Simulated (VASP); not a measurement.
# W8C9 in VASP: a series of runs

The runs below take W8C9 through single point, with PBE+D3(BJ).

Everything below comes from runs of VASP 6.6.1. Logs are shortened: lines on timing, memory, paths and dates and some standing lists are left out, and cuts for length are marked.

### 1 The cell of the first run

The cell holds a slab with vacuum, 17 atoms: a = 5.833 Å, b = 5.679 Å, c = 17.210 Å, α = 90.00°, β = 90.00°, γ = 90.00°.

### 2 Single point, PBE+D3(BJ)

INCAR

```
SYSTEM = W8C9
PREC     = Accurate       ! precision mode
ENCUT    = 520            ! plane-wave cutoff, eV
EDIFF    = 1E-6           ! SCF threshold, eV
ISMEAR   = -1             ! smearing method
SIGMA    = 0.002          ! smearing width, eV
LREAL    = Auto         
LASPH    = .TRUE.         ! aspherical terms in the spheres
NELM     = 60             ! most SCF steps
ALGO     = Normal         ! electronic algorithm
ISIF     = 2              ! what is computed and relaxed
LWAVE    = .FALSE.        ! write WAVECAR
LCHARG   = .FALSE.        ! write CHGCAR
GGA      = PE             ! functional
IVDW     = 12             ! dispersion correction
NBANDS   = 88             ! bands
```

KPOINTS

```
regular mesh
0
G
  3 3 1
  0 0 0
```

POSCAR

```
W8C9
1.0
    5.8331890000      0.0000000000      0.0000000000
    0.0000000000      5.6788720000      0.0000000000
    0.0000000000      0.0000000000     17.2097410000
W C
8 9
Direct
    0.0000000000      0.0000000000      0.0581066269
    0.2472404031      0.0085052102      0.2086376547
    0.0000000000      0.4999936607      0.0581066269
    0.2420117023      0.4910482223      0.2063017683
    0.5000009429      0.0000000000      0.0581066269
    0.7481499399     -0.0071316980      0.1927164389
    0.5000009429      0.4999936607      0.0581066269
    0.7478242176      0.4912419227      0.2048955879
    0.4825147959      0.2481302625      0.1495374044
    0.2156110491      0.2534306109      0.2868607959
    0.5001380891      0.7328568068      0.1458883083
    0.4621485777      0.7304619650      0.2588940763
    0.9793442318      0.2486233182      0.1479220402
    0.7438126898      0.2142679039      0.3006727411
    0.9996590201      0.7385093378      0.1611238658
    0.6911313863      0.7679870228      0.2926830799
    0.7374353891     -0.0050186023      0.3190751098
```

Potentials or basis: VASP PAW PBE potentials, release 64 (W_sv, C).

The run is started by

```bash
$ cat potpaw_PBE.64/W_sv/POTCAR potpaw_PBE.64/C/POTCAR > POTCAR
$ mpirun -np 1 vasp_std > vasp.out
```

OUTCAR:

```text
SYSTEM = W8C9
   PREC = Accurate
   ENCUT = 520
   EDIFF = 1E-6
   ISMEAR = -1
   LREAL = Auto
   LASPH = .TRUE.
   NELM = 60
   ISIF = 2
   GGA = PE
   IVDW = 12
 IVDW          = 12

 ion  position               nearest neighbor table
   1  0.000  0.000  0.058-  13 2.10  15 2.31   6 2.74   3 2.84   3 2.84   5 2.92   5 2.92   2 2.97

   2  0.247  0.009  0.209-  10 1.94   9 2.18  12 2.19  15 2.26  13 2.32  11 2.41   4 2.74   6 2.93
                             6 2.94   4 2.94   1 2.97   5 2.98
   3  0.000  0.500  0.058-  13 2.11  15 2.23   1 2.84   1 2.84   4 2.92   7 2.92   7 2.92   8 2.92

   4  0.242  0.491  0.206-  10 1.94  12 2.08  15 2.14   9 2.20  11 2.29  13 2.29   2 2.74   8 2.88
                             3 2.92   2 2.94   8 2.95   7 2.96
   5  0.500  0.000  0.058-   9 2.11  11 2.14   6 2.73   7 2.84   7 2.84   1 2.92   1 2.92   2 2.98

   6  0.748  0.993  0.193-  13 2.13  15 2.13  16 2.17  17 2.18  11 2.22  14 2.24   9 2.25  12 2.51
                             5 2.73   1 2.74   8 2.84   8 2.86   2 2.93   2 2.94
   7  0.500  0.500  0.058-  11 2.01   9 2.13   5 2.84   5 2.84   8 2.91   3 2.92   3 2.92   4 2.96

   8  0.748  0.491  0.205-  13 2.16  15 2.17  16 2.20  11 2.24  14 2.28   9 2.28  12 2.34   6 2.84
                             6 2.86   4 2.88   7 2.91   3 2.92   4 2.95
   9  0.483  0.248  0.150-   5 2.11   7 2.13   2 2.18   4 2.20   6 2.25   8 2.28
  10  0.216  0.253  0.287-   4 1.94   2 1.94
  11  0.500  0.733  0.146-  12 1.96   7 2.01   5 2.14   6 2.22   8 2.24   4 2.29   2 2.41
  12  0.462  0.730  0.259-  16 1.47  11 1.96   4 2.08   2 2.19   8 2.34   6 2.51
  13  0.979  0.249  0.148-   1 2.10   3 2.11   6 2.13   8 2.16   4 2.29   2 2.32
  14  0.744  0.214  0.301-  17 1.29   6 2.24   8 2.28
  15  1.000  0.739  0.161-   6 2.13   4 2.14   8 2.17   3 2.23   2 2.26   1 2.31
  16  0.691  0.768  0.293-  17 1.39  12 1.47   6 2.17   8 2.20
  17  0.737  0.995  0.319-  14 1.29  16 1.39   6 2.18

  LATTYP: Found a simple orthorhombic cell.
 ALAT       =     5.6788720000
 B/A-ratio  =     1.0271738824
 C/A-ratio  =     3.0304858077

  Lattice vectors:

 A1 = (   0.0000000000,  -5.6788720000,   0.0000000000)
 A2 = (   5.8331890000,   0.0000000000,   0.0000000000)
 A3 = (   0.0000000000,   0.0000000000,  17.2097410000)

Analysis of symmetry for initial positions (statically):
=====================================================================
 Subroutine PRICEL returns:
 Original cell was already a primitive cell.

 Routine SETGRP: Setting up the symmetry group for a
 simple orthorhombic supercell.

 Subroutine GETGRP returns: Found  1 space group operations
 (whereof  1 operations were pure point group operations)
 out of a pool of  8 trial point group operations.

The static configuration has the point symmetry C_1 .

[... 130 lines left out ...]
   POTIM  = 0.5000    time-step for ionic-motion
   TEBEG  =    0.0;   TEEND  =   0.0 temperature during run
   PSTRESS=    0.0 pullay stress
   NELECT =     148.0000    total number of electrons
   NUPDOWN=      -1.0000    fix difference up-down
   EMIN   =  10.00;   EMAX   =-10.00  energy-range for DOS
   EFERMI =   0.00;   METHOD = LEGACY
   ISMEAR =    -1;   SIGMA  =   0.00  broadening in eV -4-tet -1-fermi 0-gaus
   EFERMI_NEDOS =   21; number of points for ismear=-14 and -15
   IALGO  =     38    algorithm
   IMIX   =      4    mixing-type and parameters
     AMIX     =   0.40;   BMIX     =  1.00
     AMIX_MAG =   1.60;   BMIX_MAG =  1.00
  volume/ion in A,a.u.               =      33.53       226.30
  Fermi-wavevector in a.u.,A,eV,Ry     =   1.044354  1.973544 14.839550  1.090676
  Thomas-Fermi vector in A             =   2.179103
   LORBIT       =      0    0 simple, 1 ext, 2 COOP (PROOUT), +10 PAW based schemes
   GGA     = PE    functional components
   LHFCALC =     F    Hartree Fock is set to
   AEXX    =    0.0000 exact exchange contribution
   IVDW    =    12    specifies the selected vdW correction
   LEPSILON=     F    determine dielectric tensor
   LRPA    =     F    only Hartree local field effects (RPA)
 non-spin polarized calculation
  energy-cutoff  :      520.00
  volume of cell :      570.09
 maximum number of plane-waves:     15380
 NGX is ok and might be reduce to    48

 number of electron     148.0000002 magnetization

 Free energy of the ion-electron system (eV)
  ---------------------------------------------------
  ext. energy  EPLUGINS =         0.00000000
  ---------------------------------------------------
  free energy    TOTEN  =      -166.21122425 eV

  energy without entropy =     -166.21060812  energy(sigma->0) =     -166.21091618

 E-fermi :  -0.0104     XC(G=0):  -5.4806

 val. band max:       -0.1347653996   @ k =   0.3333   0.0000   0.0000
 cond. band min:      -0.0103829435   @ k =  -0.3333   0.3333   0.0000
 fundamental gap:      0.1243824561
 Fermi energy:        -0.0103829435

 k-point     1 :       0.0000    0.0000    0.0000
  band No.  band energies     occupation
      1     -74.7449      2.00000
      2     -74.5123      2.00000
      3     -74.4914      2.00000
      4     -74.4349      2.00000
      5     -74.3731      2.00000
      6     -74.3178      2.00000
[... 434 lines left out ...]
     85       1.7238      0.00000
     86       1.8370      0.00000
 [bands above 86 left out]

------------------------ aborting loop because EDIFF is reached ----------------------------------------

 Edisp (eV)   -4.36527

 E8    (eV) :    -2.0547

  FORCE on cell =-STRESS in cart. coord.  units (eV):
  Direction    XX          YY          ZZ          XY          YZ          ZX
  --------------------------------------------------------------------------------------
  -------------------------------------------------------------------------------------
  Total     -15.80323    -9.55588    -2.27464    -0.48448     2.29793     0.76958
  in kB     -44.41339   -26.85584    -6.39266    -1.36159     6.45811     2.16283
  external pressure =      -25.89 kB  Pullay stress =        0.00 kB

 VOLUME and BASIS-vectors are now :
 -----------------------------------------------------------------------------
  energy-cutoff  :      520.00
  volume of cell :      570.09
      direct lattice vectors                 reciprocal lattice vectors
     5.833189000  0.000000000  0.000000000     0.171432813  0.000000000  0.000000000
     0.000000000  5.678872000  0.000000000     0.000000000  0.176091308  0.000000000
     0.000000000  0.000000000 17.209741000     0.000000000  0.000000000  0.058106627

 POSITION                                       TOTAL-FORCE (eV/Angst)
 -----------------------------------------------------------------------------------
      0.00000      0.00000      1.00000         0.313226     -0.450484     -0.096546
      1.44220      0.04830      3.59060         0.150695     -0.424071     -0.641040
      0.00000      2.83940      1.00000        -0.035749      0.131594      0.902678
      1.41170      2.78860      3.55040         0.375300      0.247936     -0.645375
      2.91660      0.00000      1.00000        -0.489105     -0.321469     -0.329007
      4.36410      5.63837      3.31660        -1.058080      0.248992      0.399837
[... 9 lines left out ...]
      4.03150      4.36130      5.03700        -0.465709     -0.421549      0.129915
      4.30160      5.65037      5.49120         0.231569      0.194360     -0.018939
 -----------------------------------------------------------------------------------
    total drift:                                0.006489     -0.014884     -0.017348

  FREE ENERGIE OF THE ION-ELECTRON SYSTEM (eV)
  ---------------------------------------------------
  free  energy   TOTEN  =      -170.5764968196 eV

  energy  without entropy=     -170.5758806888  energy(sigma->0) =     -170.57618875
```

stdout:

```text
POSCAR found type information on POSCAR W C
 POSCAR found :  2 types and      17 ions
 scaLAPACK will be used
 LDA part: xc-table for (Slater+PW92), standard interpolation
 POSCAR, INCAR and KPOINTS ok, starting setup
 FFT: planning ... GRIDC
 FFT: planning ... GRID_SOFT
 FFT: planning ... GRID
 WAVECAR not read
 entering main loop
```

Wall time 6.3 min (1 thread of Intel Xeon 6975P-C (Granite Rapids), shared host); peak memory 0.61 GiB.

Results:

```
Free energy                : -170.5765 eV
Largest force              : 1.303 eV/Å
Band gap on the k mesh     : zero (bands 74 and 75 overlap by 0.17 eV)
Dispersion energy per atom : -0.257 eV
```

Forces on the atoms (eV/Å):
```
W    0.313 -0.450 -0.097
W    0.151 -0.424 -0.641
W   -0.036  0.132  0.903
W    0.375  0.248 -0.645
W   -0.489 -0.321 -0.329
W   -1.058  0.249  0.400
W   -0.379 -0.711  0.185
W    0.266 -0.209  1.258
C    0.100 -0.031  0.044
C   -0.082 -0.590  0.274
C    0.357  1.080  0.046
C    0.216  0.441  0.171
C    0.216 -0.125 -0.059
C    0.039  0.514 -0.904
C    0.246  0.424 -0.717
C   -0.466 -0.422  0.130
C    0.232  0.194 -0.019
```

Caveat: the k points lie up to 0.37 Å⁻¹ apart; there is no dipole correction, which matters where the two faces differ; spin-orbit coupling is left out, which moves the levels of the heavy elements.

(Continued in part 2 of 2.)

The gap in the log of VASP goes by the Fermi energy; the results here count the filled bands.